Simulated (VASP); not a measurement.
Cu: single point with PBE

Cu:

```
Cu
1.0
     2.56698    0.00000    0.00000
    -1.28349    2.22307    0.00000
     0.00000    0.00000   16.77155
Cu
8
Cartesian
  0.0000 0.0000 0.0000
  0.0000 1.4820 2.1020
  0.0000 0.0000 4.1973
  1.2835 0.7410 6.2878
  0.0000 1.4820 8.3858
  1.2835 0.7410 10.4838
  0.0000 0.0000 12.5742
  0.0000 1.4820 14.6695
```

```
Program                : VASP 6.6.1
Task                   : single point
Functional             : PBE
Potentials or basis    : VASP PAW PBE potentials, release 64 (Cu)
Cutoff                 : 600 eV
k mesh                 : 18 × 18 × 3
Occupations            : gaussian, width 0.1 eV
Spin                   : no spin polarisation
Dipole correction      : no
Further INCAR settings : ALGO = Normal; EDIFF = 1e-06; NBANDS = 54
```

```yaml
Pressure: 0.4 GPa
Band_gap_on_the_k_mesh: zero (bands 44 and 45 overlap by 5.17 eV)
```

Levels at points of the mesh, in eV from the Fermi level:
```csv
k point,band 42,band 43,band 44,band 45,band 46,band 47,band 48,band 49
"(0.00, 0.00, 0.00)",-1.74,-1.74,-1.70,-1.70,-1.62,-1.62,-0.92,3.74
"(0.50, 0.00, 0.00)",-0.19,0.13,0.81,0.82,1.33,1.41,1.57,4.30
```

It took 14 min on 1 thread of Oxide Virtual Turin-like Processor, on a shared host, peak memory 0.43 GiB.
